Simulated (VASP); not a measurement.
# H4CO in VASP: a series of runs, part 2 of 2

VASP 6.6.1. Earlier steps stand in the parts before.

## 3. Single point, r2SCAN+D3(BJ)

POSCAR reads:

```
H4CO
1.0
    8.0548320000      0.0000000000      0.0000000000
    0.0000000000      8.0548320000      0.0000000000
    0.0000000000      0.0000000000      8.0548320000
C O H
6 6 24
Direct
    0.3511184343      0.2334871789      0.6048294986
    0.4988310122      0.6266921520      0.2527302866
    0.9220304036      0.2388504192      0.8533511313
    0.4726107261      0.1355087232      0.0516584331
    0.8830600067      0.1331871354      0.3431604781
    0.0801506475      0.7019637405      0.4879803825
    0.4492334539      0.2458275976      0.4522006170
    0.3385173024      0.5424073401      0.3154628178
    0.7636037598      0.2175836814      0.7585260624
    0.5668647093      0.0129115045     -0.0536696482
    0.7169857795      0.0312855687      0.3606158390
    0.0395538976      0.6305904332      0.3373378861
    0.2361812140      0.2836434081      0.5869147861
    0.5115562932      0.1574458660      0.4087980978
    0.3470587593      0.1083697338      0.6489644973
    0.3929566749      0.3251588612      0.7188728455
    0.4921269618      0.7510026280      0.2850835374
    0.3907840660      0.4603323819      0.3864264332
    0.5772187427      0.5982495973      0.3610007012
    0.5392787832      0.5764862632      0.1335968273
    0.9409134790      0.1132736226      0.9140848624
    0.7137206586      0.3139109543      0.6959300951
    1.0021065616      0.2945685273      0.7628092057
    0.9233587988      0.3241656685      0.9575246262
    0.3718513310      0.0805975842      0.1092263625
    0.6382256017      0.0865939848     -0.1232427939
    0.5525627350      0.2310786867      0.0986488607
    0.3648741526      0.2005255976     -0.0530985625
    0.8605641930      0.2630719052      0.3130170809
    0.7767014880     -0.0821618626      0.3273314701
    0.9520372368      0.1572348126      0.4660556545
    0.9363075481      0.0744646195      0.2287074392
   -0.0376420017      0.6833413782      0.5754558258
    0.1416913475      0.5892115441      0.2852573461
    0.1612075832      0.6315091364      0.5808811407
    0.1124914834      0.8378200812      0.4840821013
```

INCAR.step1 reads:

```
SYSTEM = H4CO
ALGO = Normal
EDIFF = 1E-4
ENCUT = 520
GGA = PE
ISMEAR = -1
LASPH = .TRUE.
LCHARG = .FALSE.
LREAL = Auto
LWAVE = .TRUE.
NBANDS = 66
NELM = 60
PREC = Accurate
SIGMA = 0.05
```

INCAR.step2 reads:

```
SYSTEM = H4CO
ALGO = Normal
EDIFF = 1E-6
ENCUT = 520
ISIF = 2
ISMEAR = -1
ISTART = 1
IVDW = 12
LASPH = .TRUE.
LCHARG = .FALSE.
LMIXTAU = .TRUE.
LREAL = Auto
LWAVE = .FALSE.
METAGGA = R2SCAN
NBANDS = 66
NELM = 60
PREC = Accurate
SIGMA = 0.05
VDW_A1 = 0.49484001
VDW_A2 = 5.73083694
VDW_S6 = 1.0
VDW_S8 = 0.78981345
```

KPOINTS reads:

```
k-points
0
G
  1 1 1
  0 0 0
```

Potentials or basis: VASP PAW PBE potentials, release 64 (C, O, H).

On the command line:

```sh
$ cat potpaw_PBE.64/C/POTCAR potpaw_PBE.64/O/POTCAR potpaw_PBE.64/H/POTCAR > POTCAR
$ cp INCAR.step1 INCAR
$ mpirun -np 1 vasp_gam > vasp.out
$ cp INCAR.step2 INCAR
$ mpirun -np 1 vasp_gam > vasp.out
```

OUTCAR:

```text
SYSTEM = H4CO
   EDIFF = 1E-6
   ENCUT = 520
   ISIF = 2
   ISMEAR = -1
   ISTART = 1
   IVDW = 12
   LASPH = .TRUE.
   LREAL = Auto
   METAGGA = R2SCAN
   NELM = 60
   PREC = Accurate
 IVDW          = 12

 ion  position               nearest neighbor table
   1  0.351  0.233  0.605-  13 1.02  15 1.07  16 1.23   7 1.46
   2  0.499  0.627  0.253-  17 1.04  20 1.09  19 1.10   8 1.54
   3  0.922  0.239  0.853-  23 1.07  24 1.08  21 1.13   9 1.50
   4  0.473  0.136  0.052-  25 1.03  27 1.07  28 1.32  10 1.51
   5  0.883  0.133  0.343-  29 1.09  32 1.12  31 1.15  11 1.58
   6  0.080  0.702  0.488-  36 1.13  35 1.14  33 1.19  12 1.38
   7  0.449  0.246  0.452-  14 0.94   1 1.46
   8  0.339  0.542  0.315-  18 0.97   2 1.54
   9  0.764  0.218  0.759-  22 1.01   3 1.50
  10  0.567  0.013  0.946-  26 1.00   4 1.51
  11  0.717  0.031  0.361-  30 1.07   5 1.58
  12  0.040  0.631  0.337-  34 0.98   6 1.38
  13  0.236  0.284  0.587-   1 1.02
  14  0.512  0.157  0.409-   7 0.94
  15  0.347  0.108  0.649-   1 1.07
  16  0.393  0.325  0.719-   1 1.23
  17  0.492  0.751  0.285-   2 1.04
[... 17 lines left out ...]
  35  0.161  0.632  0.581-   6 1.14
  36  0.112  0.838  0.484-   6 1.13

  LATTYP: Found a simple cubic cell.
 ALAT       =     8.0548320000
[... 234 lines left out ...]
      1     -24.5922      2.00000
      2     -24.4912      2.00000
      3     -24.3919      2.00000
      4     -23.7946      2.00000
      5     -23.5629      2.00000
      6     -23.1940      2.00000
[... 46 lines left out ...]
     53       3.9846      0.00000
     54       4.1674      0.00000
 [bands above 54 left out]

------------------------ aborting loop because EDIFF is reached ----------------------------------------

 Edisp (eV)   -0.46555

 E8    (eV) :    -0.0718

  FORCE on cell =-STRESS in cart. coord.  units (eV):
  Direction    XX          YY          ZZ          XY          YZ          ZX
  --------------------------------------------------------------------------------------
  -------------------------------------------------------------------------------------
  Total      -7.92576    -6.66084   -14.76080    -1.71396    -3.01663    -1.60321
  in kB     -24.29866   -20.42069   -45.25337    -5.25462    -9.24834    -4.91509
  external pressure =      -29.99 kB  Pullay stress =        0.00 kB

 VOLUME and BASIS-vectors are now :
 -----------------------------------------------------------------------------
  energy-cutoff  :      520.00
  volume of cell :      522.60
      direct lattice vectors                 reciprocal lattice vectors
     8.054832000  0.000000000  0.000000000     0.124149082  0.000000000  0.000000000
     0.000000000  8.054832000  0.000000000     0.000000000  0.124149082  0.000000000
     0.000000000  0.000000000  8.054832000     0.000000000  0.000000000  0.124149082

 POSITION                                       TOTAL-FORCE (eV/Angst)
 -----------------------------------------------------------------------------------
      2.82820      1.88070      4.87180         3.703301      0.781038      1.294186
      4.01800      5.04790      2.03570        -1.104281     -2.751148      2.704186
      7.42680      1.92390      6.87360        -1.743991     -0.500876     -0.320330
      3.80680      1.09150      0.41610        -0.962208      0.323119     -6.432476
      7.11290      1.07280      2.76410        -1.307981     -0.029826      0.254821
      0.64560      5.65420      3.93060        -1.996012     -0.260679      3.751082
[... 28 lines left out ...]
      1.29850      5.08670      4.67890         0.312162      0.538092     -1.641108
      0.90610      6.74850      3.89920        -0.053722     -0.927931      0.003443
 -----------------------------------------------------------------------------------
    total drift:                                0.011634      0.001296      0.012959

  FREE ENERGIE OF THE ION-ELECTRON SYSTEM (eV)
  ---------------------------------------------------
  free  energy   TOTEN  =      -190.2162996678 eV

  energy  without entropy=     -190.2162996677  energy(sigma->0) =     -190.21629967
```

OUTCAR.step1:

```text
SYSTEM = H4CO
   EDIFF = 1E-4
   ENCUT = 520
   GGA = PE
   ISMEAR = -1
   LASPH = .TRUE.
   LREAL = Auto
   NELM = 60
[... 358 lines left out ...]
      0.64560      5.65420      3.93060        -1.917989     -0.237739      3.593865
[... 28 lines left out ...]
      1.29850      5.08670      4.67890         0.386935      0.455649     -1.438923
      0.90610      6.74850      3.89920        -0.008514     -0.708078      0.029421
 -----------------------------------------------------------------------------------
    total drift:                                0.012239     -0.005523      0.005160

  FREE ENERGIE OF THE ION-ELECTRON SYSTEM (eV)
  ---------------------------------------------------
  free  energy   TOTEN  =      -178.3113462230 eV

  energy  without entropy=     -178.3113462229  energy(sigma->0) =     -178.31134622
```

Wall time 3.3 min (1 thread of Intel Xeon Platinum 8488C (Sapphire Rapids), shared host); peak memory 0.54 GiB.

Results:

```yaml
Free_energy: -190.2163 eV
Pressure: -3.0 GPa
Largest_force: 6.512 eV/Å
Band_gap_on_the_k_mesh: 4.59 eV
Dispersion_energy_per_atom: -0.013 eV
```

Forces in eV/Å, atoms in the order of the input:
```
C    3.703  0.781  1.294
C   -1.104 -2.751  2.704
C   -1.744 -0.501 -0.320
C   -0.962  0.323 -6.432
C   -1.308 -0.030  0.255
C   -1.996 -0.261  3.751
O   -1.727  2.816  1.471
O    2.317  0.929 -1.225
O   -0.321  0.741  0.345
O   -0.568  1.827  1.384
O    4.304 -1.522 -0.839
O   -0.179 -0.305 -0.664
H   -2.753  0.659 -1.119
H    0.856 -1.830  0.288
H   -0.036 -0.578  0.365
H    0.230 -1.815 -2.147
H   -0.766  2.444 -1.145
H   -0.640 -0.709 -0.207
H    0.923 -0.778 -0.836
H   -0.097  0.570  0.185
H    0.402  1.031 -1.346
H    1.321 -1.047  1.235
H    1.256 -0.666 -0.162
H   -0.848  0.495  0.222
H   -0.498 -1.355  2.276
H   -0.524 -0.572  0.253
H   -0.128  0.168  0.729
H    2.541 -0.402  1.840
H   -0.899  0.029 -0.449
H   -2.340  2.622  1.050
H   -0.474 -1.598 -1.400
H    0.599  0.488  1.412
H    1.130  1.028 -1.526
H    0.072  0.158  0.399
H    0.312  0.538 -1.641
H   -0.054 -0.928  0.003
```

Caveat: the k points lie up to 0.78 Å⁻¹ apart; the atoms stand as in a frame of molecular dynamics; the PAW data sets were made with another functional, which shifts forces and pressure a little.

## 4. Single point, r2SCAN+D3(BJ)

POSCAR reads:

```
H4CO
1.0
    8.0548320000      0.0000000000      0.0000000000
    0.0000000000      8.0548320000      0.0000000000
    0.0000000000      0.0000000000      8.0548320000
C O H
6 6 24
Direct
    0.3392125373      0.2355480536      0.6108755589
    0.4916303655      0.6292744529      0.2621532020
    0.9192370493      0.2351135319      0.8590868189
    0.4649383128      0.1261478824      0.0364129258
    0.8759090196      0.1454406498      0.3499638478
    0.0846075995      0.6887791080      0.4941754217
    0.4439074583      0.2520226368      0.4505494342
    0.3361832997      0.5347845864      0.3178340653
    0.7751992841      0.2240270188      0.7634423660
    0.5687766051      0.0148978899     -0.0576796636
    0.7203998792      0.0444826161      0.3501128267
    0.0502058888      0.6314594767      0.3317263476
    0.2022016102      0.2804776065      0.5833392925
    0.4799355219      0.1453661603      0.4253471705
    0.3452585976      0.1141550811      0.6596785631
    0.3963087002      0.3096402259      0.6907158337
    0.4797865430      0.7730142603      0.2375965135
    0.3601068278      0.4665274211      0.4127708685
    0.5768711253      0.5730473336      0.3465373331
    0.5514329784      0.5842704106      0.1504066131
    0.9472326673      0.1072399772      0.8918001021
    0.7365640897      0.3117631752      0.6890149912
    1.0224918409      0.2459020871      0.7601772452
    0.9139358835      0.3373006414      0.9504108838
    0.4155145632      0.0265679036      0.1327650285
    0.6703802140      0.0672143131     -0.1004366075
    0.5430405004      0.2161559670      0.1268927769
    0.3830495782      0.2054791459     -0.0254505618
    0.8298497101      0.2747915785      0.3045873582
    0.7405865200     -0.0878975502      0.3099630135
    0.9444144831      0.1085807873      0.4564465156
    0.9778726608      0.0753709078      0.2666970584
   -0.0401870579      0.7026589754      0.5592667855
    0.1562167901      0.5792796175      0.2993730968
    0.1939208664      0.6009560473      0.5358770984
    0.1399532604      0.8196074108      0.4923256003
```

INCAR.step1 reads:

```
SYSTEM = H4CO
PREC = Accurate
ENCUT = 520
ISMEAR = -1
SIGMA = 0.05
LREAL = Auto
LASPH = .TRUE.
NELM = 100
NBANDS = 66
GGA = PE
ALGO = Normal
EDIFF = 1E-4
LWAVE = .TRUE.
LCHARG = .FALSE.
```

INCAR.step2 reads:

```
SYSTEM = H4CO
PREC = Accurate
ENCUT = 520
EDIFF = 1E-6
ISMEAR = -1
SIGMA = 0.05
LREAL = Auto
LASPH = .TRUE.
NELM = 100
ALGO = Normal
ISIF = 2
LWAVE = .FALSE.
LCHARG = .TRUE.
METAGGA = R2SCAN
LMIXTAU = .TRUE.
IVDW = 12
VDW_S6 = 1.0
VDW_S8 = 0.78981345
VDW_A1 = 0.49484001
VDW_A2 = 5.73083694
LELF = .TRUE.
LVHAR = .TRUE.
NBANDS = 66
ISTART = 1
```

KPOINTS reads:

```
regular mesh
0
G
  1 1 1
  0 0 0
```

Potentials or basis: VASP PAW PBE potentials, release 64 (C, O, H).

On the command line:

```sh
$ cat potpaw_PBE.64/C/POTCAR potpaw_PBE.64/O/POTCAR potpaw_PBE.64/H/POTCAR > POTCAR
$ cp INCAR.step1 INCAR
$ mpirun -np 1 vasp_gam > vasp.out
$ cp INCAR.step2 INCAR
$ mpirun -np 1 vasp_gam > vasp.out
```

OUTCAR:

```text
SYSTEM = H4CO
   PREC = Accurate
   ENCUT = 520
   EDIFF = 1E-6
   ISMEAR = -1
   LREAL = Auto
   LASPH = .TRUE.
   NELM = 100
   ISIF = 2
   METAGGA = R2SCAN
   IVDW = 12
   ISTART = 1
 IVDW          = 12

 ion  position               nearest neighbor table
   1  0.339  0.236  0.611-  16 0.99  15 1.05  13 1.18   7 1.55
   2  0.492  0.629  0.262-  19 1.07  20 1.08  17 1.18   8 1.53
   3  0.919  0.235  0.859-  21 1.09  24 1.10  23 1.15   9 1.40
   4  0.465  0.126  0.036-  28 1.04  25 1.18  27 1.21  10 1.44
[... 334 lines left out ...]
  -------------------------------------------------------------------------------------
  Total      -9.05436   -15.39567    -1.21661     2.87752     2.90667     6.56964
  in kB     -27.75869   -47.19976    -3.72987     8.82184     8.91123    20.14109
  external pressure =      -26.23 kB  Pullay stress =        0.00 kB

 VOLUME and BASIS-vectors are now :
 -----------------------------------------------------------------------------
  energy-cutoff  :      520.00
  volume of cell :      522.60
      direct lattice vectors                 reciprocal lattice vectors
     8.054832000  0.000000000  0.000000000     0.124149082  0.000000000  0.000000000
     0.000000000  8.054832000  0.000000000     0.000000000  0.124149082  0.000000000
     0.000000000  0.000000000  8.054832000     0.000000000  0.000000000  0.124149082

 POSITION                                       TOTAL-FORCE (eV/Angst)
 -----------------------------------------------------------------------------------
      2.73230      1.89730      4.92050        -2.262998     -0.451010     -5.040345
      3.96000      5.06870      2.11160        -1.012702     -0.199733      0.227236
      7.40430      1.89380      6.91980         1.964047      0.612602     -2.932574
      3.74500      1.01610      0.29330         3.337434     -2.039547      4.571107
      7.05530      1.17150      2.81890        -0.223908     -2.454448     -3.132725
      0.68150      5.54800      3.98050         0.820372      0.345283     -0.110007
[... 28 lines left out ...]
      1.56200      4.84060      4.31640        -2.204161      1.482981      0.794931
      1.12730      6.60180      3.96560        -0.329489     -0.945227      0.035838
 -----------------------------------------------------------------------------------
    total drift:                                0.006447      0.006410     -0.007112

  FREE ENERGIE OF THE ION-ELECTRON SYSTEM (eV)
  ---------------------------------------------------
  free  energy   TOTEN  =      -189.7942749225 eV

  energy  without entropy=     -189.7942749224  energy(sigma->0) =     -189.79427492
```

OUTCAR.step1:

```text
SYSTEM = H4CO
   PREC = Accurate
   ENCUT = 520
   ISMEAR = -1
   LREAL = Auto
   LASPH = .TRUE.
   NELM = 100
[... 359 lines left out ...]
      0.68150      5.54800      3.98050         0.776544      0.321356     -0.053077
[... 28 lines left out ...]
      1.56200      4.84060      4.31640        -2.005625      1.361709      0.816398
      1.12730      6.60180      3.96560        -0.259043     -0.750765      0.070811
 -----------------------------------------------------------------------------------
    total drift:                               -0.002651     -0.002906     -0.015235

  FREE ENERGIE OF THE ION-ELECTRON SYSTEM (eV)
  ---------------------------------------------------
  free  energy   TOTEN  =      -177.8574577672 eV

  energy  without entropy=     -177.8574577671  energy(sigma->0) =     -177.85745777
```

OSZICAR.step1:

```text
N       E                     dE             d eps       ncg     rms          rms(c)
DAV:   1     0.645654065068E+03    0.64565E+03   -0.39891E+04   132   0.110E+03
DAV:   2    -0.998113834041E+02   -0.74547E+03   -0.70707E+03   174   0.251E+02
DAV:   3    -0.192414020975E+03   -0.92603E+02   -0.91966E+02   160   0.988E+01
DAV:   4    -0.194715323611E+03   -0.23013E+01   -0.22922E+01   176   0.175E+01
DAV:   5    -0.194769504420E+03   -0.54181E-01   -0.54121E-01   176   0.250E+00    0.234E+01
DAV:   6    -0.180354276436E+03    0.14415E+02   -0.30573E+01   168   0.194E+01    0.111E+01
DAV:   7    -0.178333607002E+03    0.20207E+01   -0.36893E+00   184   0.653E+00    0.579E+00
DAV:   8    -0.177869066127E+03    0.46454E+00   -0.12536E+00   168   0.512E+00    0.116E+00
DAV:   9    -0.177844057233E+03    0.25009E-01   -0.18666E-01   168   0.204E+00    0.579E-01
DAV:  10    -0.177854094043E+03   -0.10037E-01   -0.74473E-02   152   0.988E-01    0.398E-01
DAV:  11    -0.177853416619E+03    0.67742E-03   -0.10139E-02   168   0.452E-01    0.183E-01
DAV:  12    -0.177856977950E+03   -0.35613E-02   -0.81672E-03   132   0.367E-01    0.124E-01
DAV:  13    -0.177857221584E+03   -0.24363E-03   -0.10821E-03   160   0.168E-01    0.577E-02
DAV:  14    -0.177857491661E+03   -0.27008E-03   -0.76902E-04   136   0.112E-01    0.310E-02
DAV:  15    -0.177857457767E+03    0.33894E-04   -0.89313E-05    96   0.537E-02
   1 F= -.17785746E+03 E0= -.17785746E+03  d E =-.923107E-10
```

It took 3.7 min on 1 thread of Intel Xeon Platinum 8488C (Sapphire Rapids), shared host; peak memory 0.53 GiB.

Results:

| Quantity | Value |
| --- | --- |
| Free energy | -189.7943 eV |
| Pressure | -2.6 GPa |
| Largest force | 6.016 eV/Å |
| Band gap on the k mesh | 4.46 eV |
| Dispersion energy per atom | -0.013 eV |

Forces on the atoms (eV/Å):
```
C   -2.263 -0.451 -5.040
C   -1.013 -0.200  0.227
C    1.964  0.613 -2.933
C    3.337 -2.040  4.571
C   -0.224 -2.454 -3.133
C    0.820  0.345 -0.110
O   -2.123  1.537  2.714
O    1.645  1.721 -2.184
O   -2.329 -0.584 -0.519
O    0.126  0.519 -0.312
O    0.992 -3.682 -1.274
O   -0.983  0.225 -0.186
H    2.189 -0.820  0.365
H    1.042 -1.947 -0.659
H   -0.159 -1.311  0.117
H    1.688  2.875  2.906
H   -0.194 -2.279  1.299
H    0.790 -0.353 -0.347
H    1.034  1.148  1.197
H   -1.010 -0.521 -0.968
H   -0.372  0.087  1.284
H    0.990 -0.154  0.703
H   -0.452  0.854  1.522
H    0.439 -0.745  0.000
H   -0.355  2.204 -1.517
H   -1.097  0.271 -0.005
H   -1.041 -1.457 -1.616
H   -1.435  0.442 -1.184
H    1.473 -1.734  1.198
H   -0.208  4.611  1.324
H   -0.104  1.395  1.940
H   -1.970  1.744 -0.004
H    1.526 -0.699  0.067
H   -0.195  0.304 -0.277
H   -2.204  1.483  0.795
H   -0.329 -0.945  0.036
```

Caveat: the k points lie up to 0.78 Å⁻¹ apart; the atoms stand as in a frame of molecular dynamics; the PAW data sets were made with another functional, which shifts forces and pressure a little.

## 5. Summary

```tsv
cell	gap on the mesh (eV)	pressure (GPa)	largest force (eV/Å)
as given, atomic positions A	5.04	-0.3	0.21
as given, atomic positions B	4.59	-3.0	6.51
as given, atomic positions C	4.46	-2.6	6.02
```

Alike in all rows: task single point; level r2SCAN+D3(BJ); potentials or basis VASP PAW PBE potentials, release 64 (C, O, H); no spin polarisation; k mesh 1 × 1 × 1; cutoff (eV) 520; smearing fermi-dirac 0.05 eV.

Caveats: all runs use coarse meshes; the PAW data sets were made with another functional, which shifts forces and pressure a little; the atoms stand as in a frame of molecular dynamics (at least some runs).

Total energies depend on the potentials used, so only differences within one code and one set of settings carry meaning.
